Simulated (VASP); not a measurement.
# Be16H (a cell with a defect) in VASP: further runs, part 2 of 2

VASP 6.6.1.

### Step 4. Single point, LDA

Input file INCAR:

```
SYSTEM = Be16H
PREC     = Accurate       ! precision mode
ENCUT    = 520            ! plane-wave cutoff, eV
EDIFF    = 1E-6           ! SCF threshold, eV
ISMEAR   = 0              ! smearing method
SIGMA    = 0.15           ! smearing width, eV
LREAL    = Auto         
LASPH    = .True.         ! aspherical terms in the spheres
NELM     = 100            ! most SCF steps
ALGO     = Normal         ! electronic algorithm
ISIF     = 2              ! what is computed and relaxed
LWAVE    = .False.        ! write WAVECAR
LCHARG   = .False.        ! write CHGCAR
GGA      = CA             ! functional
NBANDS   = 30             ! bands
```

Input file KPOINTS:

```
regular mesh
0
Gamma
  5 6 4
  0 0 0
```

Input file POSCAR:

```
Be16H
1.0
   -2.2900000000     -3.9663960000      0.0000000000
    3.4350000000     -1.9831980000      0.0000000000
    0.0000000000      0.0000000000      7.1768600000
Be H
16 1
Direct
    0.7507818212      0.5003963233      0.0016925229
    0.4993551591      0.3332111541      0.2458210136
    0.7722472722      0.5131441785      0.5010954651
    0.4994032230      0.3325386844      0.7533545311
    0.4993768912     -0.0030750856      0.0018788161
    0.2485878358      0.8337817013      0.2529841741
    0.4994004380     -0.0352163019      0.5015159833
    0.2469618066      0.8334007386      0.7528360592
    0.2479936999      0.5003594098      0.0016810973
   -0.0006194038      0.3328441238      0.2517892226
    0.2265109261      0.5132084486      0.5011034073
   -0.0005959432      0.3324699534      0.7545547774
   -0.0006233231      0.0007378719      0.0029220300
    0.7501239292      0.8337964477      0.2529760926
   -0.0005886863      0.0111254464      0.5030503591
    0.7518322466      0.8333734628      0.7528364772
    0.4993965759      0.3293884014      0.5301485608
```

Potentials or basis: VASP PAW LDA potentials, release 64 (Be, H).

Command:

```sh
cat potpaw_LDA.64/Be/POTCAR potpaw_LDA.64/H/POTCAR > POTCAR
mpirun -np 1 vasp_std > vasp.out
```

OUTCAR:

```text
SYSTEM = Be16H
   PREC = Accurate
   ENCUT = 520
   EDIFF = 1E-6
   ISMEAR = 0
   LREAL = Auto
   LASPH = .True.
   NELM = 100
   ISIF = 2
   GGA = CA

 ion  position               nearest neighbor table
   1  0.751  0.500  0.002-   2 2.20  12 2.21  16 2.22   4 2.22  10 2.23  14 2.24   9 2.28   5 2.28
                            13 2.29  13 2.29   9 2.30   5 2.31
   2  0.499  0.333  0.246-   9 2.20   1 2.20   5 2.20  10 2.29  14 2.29   6 2.29  10 2.29   6 2.29
                            14 2.29   3 2.33  11 2.33   7 2.35
   3  0.772  0.513  0.501-  17 1.46  11 2.08   7 2.18  10 2.19  14 2.19  16 2.21  12 2.21  15 2.23
                            15 2.25   4 2.31   2 2.33
   4  0.499  0.333  0.753-  17 1.60   9 2.22   1 2.22   5 2.23  12 2.29  12 2.29   8 2.29  16 2.29
                            16 2.30   8 2.30   3 2.31  11 2.31   7 2.32
   5  0.499  0.997  0.002-   2 2.20   8 2.23  16 2.23   4 2.23  14 2.23   6 2.23   1 2.28   9 2.28
                            13 2.29  13 2.29   9 2.30   1 2.31
   6  0.249  0.834  0.253-   7 2.18  11 2.19  13 2.23   5 2.23   9 2.24  15 2.24  14 2.28  10 2.28
                             2 2.29  10 2.29   2 2.29  14 2.30
   7  0.499  0.965  0.502-  17 1.46  11 2.18  14 2.18   3 2.18   6 2.18   8 2.20  16 2.20  15 2.30
                            15 2.30   4 2.32   2 2.35
   8  0.247  0.833  0.753-   7 2.20  11 2.21   9 2.22  13 2.22   5 2.23  15 2.24  16 2.27  12 2.28
[... 985 lines left out ...]

 [... further k-points ...]

 [bands above 28 left out]

------------------------ aborting loop because EDIFF is reached ----------------------------------------

  FORCE on cell =-STRESS in cart. coord.  units (eV):
  Direction    XX          YY          ZZ          XY          YZ          ZX
  --------------------------------------------------------------------------------------
  -------------------------------------------------------------------------------------
  Total       -3.2118449     -2.7777094     -5.0004372      0.3768643      0.0285568     -0.0492606
  in kB      -39.4701817    -34.1351142    -61.4500918      4.6312643      0.3509332     -0.6053612
  external PRESSURE =     -45.0184626 kB  Pullay stress =       0.0000000 kB

 VOLUME and BASIS-vectors are now :
 -----------------------------------------------------------------------------
  energy-cutoff  :      520.00
  volume of cell :      130.38
      direct lattice vectors                 reciprocal lattice vectors
    -2.290000000 -3.966396000  0.000000000    -0.109170306 -0.189088533  0.000000000
     3.435000000 -1.983198000  0.000000000     0.218340611 -0.126059022  0.000000000
     0.000000000  0.000000000  7.176860000     0.000000000  0.000000000  0.139336702

 POSITION                                       TOTAL-FORCE (eV/Angst)
 -----------------------------------------------------------------------------------
     -0.00043     -3.97028      0.01215        -0.002043      0.004624     -0.005793
      0.00106     -2.64146      1.76422         0.000987     -0.001156     -0.001980
     -0.00580     -4.08070      3.59629         0.003552     -0.001752     -0.003485
     -0.00136     -2.64032      5.40672         0.001601     -0.000413      0.004364
      2.28086     -3.95783      0.01348         0.002409     -0.001735      0.000260
      2.29477     -2.63955      1.81563        -0.001925      0.000790      0.005271
[... 9 lines left out ...]
      1.14094     -4.63481      5.40300         0.001183     -0.002390     -0.006759
     -0.01217     -2.63405      3.80480         0.008471     -0.003623      0.019418
 -----------------------------------------------------------------------------------
    total drift:                               -0.000251     -0.000197     -0.000650

  FREE ENERGIE OF THE ION-ELECTRON SYSTEM (eV)
  ---------------------------------------------------
  free  energy   TOTEN  =       -69.1437031401 eV

  energy  without entropy=      -69.1357895909  energy(sigma->0) =      -69.13974637
```

Run time: 4.7 min. Hardware: 1 thread of Intel Xeon Platinum 8559C (Emerald Rapids), shared host; peak memory 0.28 GiB.

Results:

| Property | Result |
| --- | --- |
| Free energy | -69.1437 eV |
| Pressure | -4.5 GPa |
| Largest force | 0.021 eV/Å |
| Band gap on the k mesh | zero (an odd number of electrons rules out a gap without spin polarisation) |

Forces on the atoms (eV/Å):
```
Be  -0.002  0.005 -0.006
Be   0.001 -0.001 -0.002
Be   0.004 -0.002 -0.003
Be   0.002  0.000  0.004
Be   0.002 -0.002  0.000
Be  -0.002  0.001  0.005
Be  -0.010  0.006 -0.007
Be   0.002  0.000 -0.006
Be  -0.004 -0.001 -0.005
Be   0.001  0.000  0.009
Be   0.001 -0.002 -0.004
Be   0.001  0.000 -0.005
Be  -0.004  0.002  0.001
Be  -0.003  0.000  0.006
Be   0.002  0.000 -0.001
Be   0.001 -0.002 -0.007
H    0.008 -0.004  0.019
```

Levels at points of the mesh, in eV from the Fermi level:
```
           k point  band 14  band 15  band 16  band 17  band 18  band 19
(0.00, 0.00, 0.00)    -3.66    -0.75     0.15     0.43     0.61     0.95
(0.00, 0.50, 0.00)    -3.62    -2.68    -2.53    -0.07     0.71     0.74
(0.00, 0.00, 0.50)    -2.09    -2.04    -1.95     0.64     1.50     1.65
(0.00, 0.50, 0.50)    -3.76    -3.52    -3.51     1.22     1.64     1.73
```

### Step 5. Single point, LDA

Input file INCAR:

```
PREC = Accurate
ENCUT = 520
EDIFF = 1E-6
ISMEAR = 0
SIGMA = 0.15
LREAL = Auto
LASPH = True
NELM = 100
ALGO = Normal
ISIF = 2
LWAVE = False
LCHARG = False
GGA = CA
NBANDS = 30
```

Input file KPOINTS:

```
Automatic mesh
0
Gamma
  5 6 4
```

Input file POSCAR:

```
Be16H
1.0
   -2.2900000000     -3.9663960000      0.0000000000
    3.4350000000     -1.9831980000      0.0000000000
    0.0000000000      0.0000000000      7.1768600000
Be H
16 1
Direct
    0.7454461413      0.5047349821      0.0062230558
    0.4940804679      0.3410754793      0.2519353868
    0.7479480136      0.5257548620      0.4880720817
    0.4749340596      0.3333764182      0.7597428402
    0.4954023355      0.0035095628     -0.0005675184
    0.2465745993      0.8379836484      0.2481157498
    0.4907782639     -0.0030374893      0.4966713855
    0.2454702256      0.8346599175      0.7479542585
    0.2450347557      0.5103908561      0.0038437422
   -0.0008695220      0.3409527786      0.2510168792
    0.2462723529      0.5095972891      0.4978210527
    0.0129356724      0.3352383376      0.7573325939
   -0.0035011701      0.0047680700     -0.0015120819
    0.7468866069      0.8516239679      0.2449575441
    0.0026444584     -0.0018964164      0.4961671260
    0.7455339551      0.8474968725      0.7495110675
    0.7422779099      0.3518493198      0.6634960136
```

Command:

```sh
cat potpaw_LDA.64/Be/POTCAR potpaw_LDA.64/H/POTCAR > POTCAR
mpirun -np 1 vasp_std > vasp.out
```

Wall time 4.2 min (1 thread of Intel Xeon Platinum 8559C (Emerald Rapids), shared host); peak memory 0.28 GiB.

The run converged. Its results:

| Property | Result |
| --- | --- |
| Free energy | -68.7857 eV |
| Pressure | -4.2 GPa |
| Largest force | 0.047 eV/Å |
| Band gap on the k mesh | zero (an odd number of electrons rules out a gap without spin polarisation) |

Forces on the atoms (eV/Å):
```
Be   0.005 -0.008  0.001
Be  -0.001  0.006 -0.008
Be   0.004  0.026  0.025
Be   0.007 -0.027 -0.027
Be   0.008 -0.002 -0.009
Be  -0.001  0.013 -0.008
Be   0.005  0.011 -0.011
Be   0.002 -0.005 -0.007
Be  -0.004 -0.008  0.000
Be   0.003  0.012  0.008
Be  -0.005  0.008 -0.006
Be  -0.005 -0.021  0.019
Be  -0.001  0.002  0.007
Be   0.001  0.014  0.002
Be  -0.003  0.014 -0.001
Be   0.024 -0.016  0.000
H   -0.040 -0.019  0.016
```

Stress tensor (GPa, compression positive):
```
-4.18  0.59 -0.04
 0.59 -3.53  0.11
-0.04  0.11 -4.87
```

Levels at points of the mesh, in eV from the Fermi level:
| k point | band 12 | band 13 | band 14 | band 15 | band 16 | band 17 | band 18 | band 19 | band 20 | band 21 |
| --- | --- | --- | --- | --- | --- | --- | --- | --- | --- | --- |
| (0.00, 0.00, 0.00) | -4.23 | -4.09 | -3.69 | -0.85 | 0.26 | 0.40 | 0.63 | 0.95 | 1.21 | 1.24 |
| (0.00, 0.50, 0.00) | -4.07 | -3.73 | -3.62 | -2.77 | -2.61 | 0.33 | 0.64 | 0.77 | 0.78 | 0.90 |
| (0.00, 0.00, 0.50) | -3.56 | -2.73 | -2.14 | -2.08 | -1.96 | 0.64 | 1.54 | 1.61 | 1.63 | 1.69 |
| (0.00, 0.50, 0.50) | -4.95 | -3.97 | -3.70 | -3.64 | -3.56 | 0.88 | 1.57 | 1.75 | 1.92 | 2.18 |

### Step 6. Overview

| task | cell | gap on the mesh (eV) | pressure (GPa) | largest force (eV/Å) |
| --- | --- | --- | --- | --- |
| single point | as given, atomic positions A | none | -4.5 | 0.02 |
| relaxation of the atoms | atoms relaxed, atomic positions B | none | -4.5 | 0.02 |
| single point | as given, atomic positions C | none | -4.2 | 0.05 |

Alike in all rows: level LDA; potentials or basis VASP PAW LDA potentials, release 64 (Be, H); no spin polarisation; k mesh 5 × 6 × 4; cutoff (eV) 520; smearing gaussian 0.15 eV.

Absolute energies hang on the potentials; compare differences alone.
